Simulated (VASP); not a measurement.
# Cu (Cmme) in VASP: further runs

The runs below take Cu through single point, with PBEsol.

Program: VASP 6.6.1. These are calculated values, not measurements. Logs are shortened: lines on timing, memory, paths and dates and some standing lists are left out, and cuts for length are marked.

## 1. The cell of the first run

Symmetry: Cmme, No. 67, orthorhombic system. Conventional cell: a = 2.752 Å, b = 4.081 Å, c = 13.243 Å, α = 90.00°, β = 90.00°, γ = 90.00°. Cu (site symmetry mm2) has 10 Cu at 2.46 to 2.89 Å within 3.2 Å. Cu (site symmetry mm2) has 14 Cu at 2.46 to 2.89 Å within 3.2 Å. Within 3.2 Å of Cu (site symmetry mm2) lie 14 Cu at 2.46 to 2.89 Å.

## 2. Single point, PBEsol (the distance across one plane changed)

Contents of INCAR:

```
  PREC = Accurate
  ENCUT = 520
  EDIFF = 1E-6
  ISMEAR = 0
  SIGMA = 0.15
  LREAL = F
  LASPH = T
  NELM = 100
  ALGO = Fast
  ISIF = 2
  LWAVE = F
  LCHARG = F
  GGA = PS
  NBANDS = 42
```

Contents of KPOINTS:

```
regular mesh
0
Gamma
  20 20 4
```

Contents of POSCAR:

```
Cu
1.0
   -1.4427933200     -1.4427933200     -1.3760814500
   -1.4427933200     -1.4427933200      1.3760814500
   -9.3638667012      9.3638667012      0.0000000000
Cu
6
Direct
    0.5000000000      0.5000000000      0.0770250585
    0.0000000000      0.0000000000      0.8474297247
    0.5000000000      0.5000000000      0.3851869250
    0.0000000000      0.0000000000      0.2311059918
    0.5000000000      0.5000000000      0.6933487915
    0.0000000000      0.0000000000      0.5392678582
```

Potentials or basis: VASP PAW PBE potentials, release 64 (Cu).

Launch:

```sh
cat potpaw_PBE.64/Cu/POTCAR > POTCAR
mpirun -np 1 vasp_std > vasp.out
```

OUTCAR:

```text
PREC = Accurate
   ENCUT = 520
   EDIFF = 1E-6
   ISMEAR = 0
   LREAL = F
   LASPH = T
   NELM = 100
   ISIF = 2
   GGA = PS

 ion  position               nearest neighbor table
   1  0.500  0.500  0.077-   4 2.46   4 2.46
   2  0.000  0.000  0.847-   5 2.46   5 2.46
   3  0.500  0.500  0.385-   4 2.46   6 2.46   4 2.46   6 2.46
   4  0.000  0.000  0.231-   3 2.46   3 2.46   1 2.46   1 2.46
   5  0.500  0.500  0.693-   2 2.46   2 2.46   6 2.46   6 2.46
   6  0.000  0.000  0.539-   3 2.46   3 2.46   5 2.46   5 2.46

  LATTYP: Found a base centered orthorhombic cell.
 ALAT       =     2.7521629000
 B/A-ratio  =     1.4827740617
 C/A-ratio  =     4.8116727702

  Lattice vectors:

 A1 = (   1.4427933200,   1.4427933200,  -1.3760814500)
 A2 = (  -1.4427933200,  -1.4427933200,  -1.3760814500)
 A3 = (  -9.3638667012,   9.3638667012,   0.0000000000)

Analysis of symmetry for initial positions (statically):
=====================================================================
 Subroutine PRICEL returns:
 Original cell was already a primitive cell.

 Routine SETGRP: Setting up the symmetry group for a
 base centered orthorhombic supercell.

 Subroutine GETGRP returns: Found  8 space group operations
 (whereof  4 operations were pure point group operations)
 out of a pool of  8 trial point group operations.

The static configuration has the point symmetry C_2v.
 The point group associated with its full space group is D_2h.

Analysis of symmetry for dynamics (positions and initial velocities):
=====================================================================
 Subroutine PRICEL returns:
 Original cell was already a primitive cell.

 Routine SETGRP: Setting up the symmetry group for a
 base centered orthorhombic supercell.

 Subroutine GETGRP returns: Found  8 space group operations
 (whereof  4 operations were pure point group operations)
 out of a pool of  8 trial point group operations.

The dynamic configuration has the point symmetry C_2v.
 The point group associated with its full space group is D_2h.

 Subroutine INISYM returns: Found  8 space group operations
 (whereof  4 operations are pure point group operations),
 and found     1 'primitive' translations

----------------------------------------------------------------------------------------

                                     Primitive cell

  volume of cell :      74.3641

  direct lattice vectors                    reciprocal lattice vectors
    -1.442793320 -1.442793320 -1.376081450    -0.173274991 -0.173274991 -0.363350585
    -1.442793320 -1.442793320  1.376081450    -0.173274991 -0.173274991  0.363350585
    -9.363866701  9.363866701  0.000000000    -0.053396745  0.053396745  0.000000000

  length of vectors
     2.461078074  2.461078074 13.242507285     0.438260303  0.438260303  0.075514401

  position of ions in fractional coordinates (direct lattice)
     0.500000000  0.500000000  0.077025058
     0.000000000  0.000000000  0.847429725
     0.500000000  0.500000000  0.385186925
     0.000000000  0.000000000  0.231105992
     0.500000000  0.500000000  0.693348792
     0.000000000  0.000000000  0.539267858

  ion indices of the primitive-cell ions
   primitive index   ion index
                 1           1
                 2           2
                 3           3
                 4           4
                 5           5
                 6           6

----------------------------------------------------------------------------------------

 KPOINTS: regular mesh

Automatic generation of k-mesh.
 Grid dimensions read from file:
 generate k-points for:   20   20    4

 Generating k-lattice:

  Cartesian coordinates                     Fractional coordinates (reciprocal lattice)
    -0.008663750 -0.008663750 -0.018167529     0.050000000 -0.000000000  0.000000000
    -0.008663750 -0.008663750  0.018167529    -0.000000000  0.050000000  0.000000000
    -0.013349186  0.013349186  0.000000000     0.000000000  0.000000000  0.250000000

  Length of vectors
     0.021913015  0.021913015  0.018878600

  Shift w.r.t. Gamma in fractional coordinates (k-lattice)
     0.000000000  0.000000000  0.000000000

 Subroutine IBZKPT returns following result:
 ===========================================

 Found    333 irreducible k-points:

 Following reciprocal coordinates:
            Coordinates               Weight
  0.000000  0.000000  0.000000      1.000000
  0.050000  0.000000  0.000000      4.000000
  0.100000  0.000000  0.000000      4.000000
  0.150000  0.000000  0.000000      4.000000
  0.200000  0.000000  0.000000      4.000000
  0.250000  0.000000  0.000000      4.000000
[... 16 lines left out ...]
 -0.400000  0.050000  0.000000      4.000000
 -0.350000  0.050000  0.000000      4.000000
 [... further k-points ...]
   k-points           NKPTS =    333   k-points in BZ     NKDIM =    333   number of bands    NBANDS=     42
   number of dos      NEDOS =    301   number of ions     NIONS =      6
   total plane-waves  NPLWV =  31752
   dimension x,y,z NGX =    18 NGY =   18 NGZ =   98
   dimension x,y,z NGXF=    36 NGYF=   36 NGZF=  196
   ions per type =               6
   NGX,Y,Z   is equivalent  to a cutoff of  12.16, 12.16, 12.30 a.u.
   NGXF,Y,Z  is equivalent  to a cutoff of  24.32, 24.32, 24.61 a.u.
 SYSTEM =  unknown system
   PREC   = accura    normal or accurate (medium, high low for compatibility)
   ISTART =      0    job   : 0-new  1-cont  2-samecut
   ICHARG =      2    charge: 1-file 2-atom 10-const
   ISPIN  =      1    spin polarized calculation?
   LNONCOLLINEAR =      F non collinear calculations
   LSORBIT =      F    spin-orbit coupling
   LASPH  =      T    aspherical Exc in radial PAW
   ENCUT  =  520.0 eV  38.22 Ry    6.18 a.u.   4.58  4.58 24.62*2*pi/ulx,y,z
   NELM   =    100;   NELMIN=  2; NELMDL= -5     # of ELM steps
   EDIFF  = 0.1E-05   stopping-criterion for ELM
   LREAL  =      F    real-space projection
   EDIFFG = 0.1E-04   stopping-criterion for IOM
   NSW    =      0    number of steps for IOM
   IBRION =     -1    ionic relax: 0-MD 1-quasi-New 2-CG
   NFREE  =      0    steps in history (QN), initial steepest desc. (CG)
   ISIF   =      2    stress and relaxation
   ISYM   =      2    0-nonsym 1-usesym 2-fastsym
   POTIM  = 0.5000    time-step for ionic-motion
   TEBEG  =    0.0;   TEEND  =   0.0 temperature during run
   PSTRESS=    0.0 pullay stress
   NELECT =      66.0000    total number of electrons
   NUPDOWN=      -1.0000    fix difference up-down
   EMIN   =  10.00;   EMAX   =-10.00  energy-range for DOS
   EFERMI =   0.00;   METHOD = LEGACY
   ISMEAR =     0;   SIGMA  =   0.15  broadening in eV -4-tet -1-fermi 0-gaus
   EFERMI_NEDOS =   21; number of points for ismear=-14 and -15
   IALGO  =     68    algorithm
   IMIX   =      4    mixing-type and parameters
     AMIX     =   0.40;   BMIX     =  1.00
     AMIX_MAG =   1.60;   BMIX_MAG =  1.00
  volume/ion in A,a.u.               =      12.39        83.64
  Fermi-wavevector in a.u.,A,eV,Ry     =   1.573264  2.973038 33.676598  2.475160
  Thomas-Fermi vector in A             =   2.674575
   LORBIT       =      0    0 simple, 1 ext, 2 COOP (PROOUT), +10 PAW based schemes
   GGA     = PS    functional components
   LHFCALC =     F    Hartree Fock is set to
   AEXX    =    0.0000 exact exchange contribution
   IVDW    =     0    specifies the selected vdW correction
   LEPSILON=     F    determine dielectric tensor
   LRPA    =     F    only Hartree local field effects (RPA)
 non-spin polarized calculation
 RMM-DIIS sequential band-by-band and
 Gauss-broadening in eV      SIGMA  =   0.15
  energy-cutoff  :      520.00
  volume of cell :       74.36
 maximum number of plane-waves:      2042
   NGX =  9   NGY =  9   NGZ = 49

 number of electron      65.9999909 magnetization

 Free energy of the ion-electron system (eV)
  ---------------------------------------------------
  ext. energy  EPLUGINS =         0.00000000
  ---------------------------------------------------
  free energy    TOTEN  =       -24.96261005 eV

  energy without entropy =      -24.94064380  energy(sigma->0) =      -24.95162692

 E-fermi :   6.8442     XC(G=0): -12.5575

 val. band max:        6.8441293845   @ k =   0.1000   0.0000   0.0000
 cond. band min:       6.8455733247   @ k =   0.2000   0.1000   0.5000
 fundamental gap:      0.0014439402
 Fermi energy:         6.8442415336

 k-point     1 :       0.0000    0.0000    0.0000
  band No.  band energies     occupation
      1      -2.5583      2.00000
      2      -1.8042      2.00000
      3      -1.0200      2.00000
      4       0.5826      2.00000
      5       1.0819      2.00000
      6       1.6555      2.00000
[... 34 lines left out ...]
     41      21.8778      0.00000
     42      25.6609      0.00000

 k-point     2 :       0.0500    0.0000    0.0000
  band No.  band energies     occupation
      1      -2.4823      2.00000
      2      -1.7305      2.00000
      3      -0.9479      2.00000
      4       0.6470      2.00000
      5       1.1438      2.00000
      6       1.7038      2.00000
[... 34 lines left out ...]
     41      21.9290      0.00000
     42      24.6701      0.00000

 k-point     3 :       0.1000    0.0000    0.0000
  band No.  band energies     occupation
      1      -2.2559      2.00000
      2      -1.5117      2.00000
      3      -0.7345      2.00000
      4       0.8344      2.00000
      5       1.3238      2.00000
      6       1.8431      2.00000
[... 34 lines left out ...]
     41      22.0798      0.00000
     42      23.3616      0.00000

 k-point     4 :       0.1500    0.0000    0.0000
  band No.  band energies     occupation
      1      -1.8848      2.00000
      2      -1.1558      2.00000
      3      -0.3901      2.00000
      4       1.1244      2.00000
      5       1.6025      2.00000
      6       2.0559      2.00000
[... 844 lines left out ...]
     41      14.2999      0.00000
     42      14.4256      0.00000

 k-point    23 :      -0.4000    0.0500    0.0000
  band No.  band energies     occupation
      1       1.5182      2.00000
      2       1.5941      2.00000
      3       1.7853      2.00000
      4       2.0673      2.00000
      5       2.3581      2.00000
      6       2.5730      2.00000
[... 34 lines left out ...]
     41      13.7768      0.00000
     42      14.1659      0.00000

 k-point    24 :      -0.3500    0.0500    0.0000
  band No.  band energies     occupation
      1       0.9608      2.00000
      2       1.2679      2.00000
      3       1.6166      2.00000
      4       2.0825      2.00000
      5       2.3785      2.00000
      6       2.6250      2.00000
[... 34 lines left out ...]
     41      15.2062      0.00000
     42      15.6705      0.00000

 [... further k-points ...]

------------------------ aborting loop because EDIFF is reached ----------------------------------------

  FORCE on cell =-STRESS in cart. coord.  units (eV):
  Direction    XX          YY          ZZ          XY          YZ          ZX
  --------------------------------------------------------------------------------------
  -------------------------------------------------------------------------------------
  Total       -1.6596989     -1.6596989     -1.9554494      0.9027537      0.0000000      0.0000000
  in kB      -35.7582630    -35.7582630    -42.1302162     19.4498550      0.0000000      0.0000000
  external PRESSURE =     -37.8822474 kB  Pullay stress =       0.0000000 kB

 VOLUME and BASIS-vectors are now :
 -----------------------------------------------------------------------------
  energy-cutoff  :      520.00
  volume of cell :       74.36
      direct lattice vectors                 reciprocal lattice vectors
    -1.442793320 -1.442793320 -1.376081450    -0.173274991 -0.173274991 -0.363350585
    -1.442793320 -1.442793320  1.376081450    -0.173274991 -0.173274991  0.363350585
    -9.363866701  9.363866701  0.000000000    -0.053396745  0.053396745  0.000000000

 POSITION                                       TOTAL-FORCE (eV/Angst)
 -----------------------------------------------------------------------------------
     -2.16405     -0.72154      0.00000         0.346090     -0.346090      0.000000
     -7.93522      7.93522      0.00000        -0.346090      0.346090      0.000000
     -5.04963      2.16405      0.00000         0.011460     -0.011460      0.000000
     -2.16405      2.16405      0.00000         0.067015     -0.067015      0.000000
     -7.93522      5.04963      0.00000        -0.067015      0.067015      0.000000
     -5.04963      5.04963      0.00000        -0.011460      0.011460      0.000000
 -----------------------------------------------------------------------------------
    total drift:                               -0.000077      0.000078      0.000000

  FREE ENERGIE OF THE ION-ELECTRON SYSTEM (eV)
  ---------------------------------------------------
  free  energy   TOTEN  =       -24.9626100466 eV

  energy  without entropy=      -24.9406438015  energy(sigma->0) =      -24.95162692
```

It took 15 min on 1 thread of Intel Xeon 8259CL, shared host; peak memory 0.73 GiB.

Results:

- Free energy: -24.9626 eV
- Pressure: -3.8 GPa
- Largest force: 0.489 eV/Å
- Band gap on the k mesh: zero (bands 33 and 34 overlap by 5.69 eV)

Forces in eV/Å, atoms in the order of the input:
```
Cu   0.346 -0.346  0.000
Cu  -0.346  0.346  0.000
Cu   0.011 -0.011  0.000
Cu   0.067 -0.067  0.000
Cu  -0.067  0.067  0.000
Cu  -0.011  0.011  0.000
```

Stress tensor (GPa, compression positive):
```
-3.58  1.94  0.00
 1.94 -3.58  0.00
 0.00  0.00 -4.21
```

Levels at points of the mesh, in eV from the Fermi level:
| k point | band 31 | band 32 | band 33 | band 34 | band 35 | band 36 | band 37 | band 38 |
| --- | --- | --- | --- | --- | --- | --- | --- | --- |
| (0.00, 0.00, 0.00) | -1.89 | -1.76 | -1.75 | -1.59 | -1.40 | -1.11 | 1.90 | 6.74 |
| (0.50, 0.00, 0.00) | -0.11 | -0.11 | 0.19 | 0.19 | 0.53 | 0.53 | 4.64 | 4.64 |
| (0.50, 0.50, 0.00) | -0.51 | 0.96 | 1.85 | 4.09 | 4.23 | 4.49 | 4.77 | 5.04 |
| (0.00, 0.00, 0.50) | -1.95 | -1.93 | -1.76 | -1.75 | -1.55 | -1.42 | 2.55 | 5.37 |
| (0.50, 0.00, 0.50) | -0.27 | -0.27 | 0.33 | 0.33 | 0.49 | 0.49 | 4.44 | 4.44 |
| (0.50, 0.50, 0.50) | -0.28 | 0.51 | 2.45 | 3.37 | 4.23 | 4.44 | 4.98 | 5.26 |

Caveat: the cell differs from its parent crystal (the distance across one plane changed); the cell stands under tension; the PAW data sets were made with another functional, which shifts forces and pressure a little.

(Part 1 of 2 ends here.)
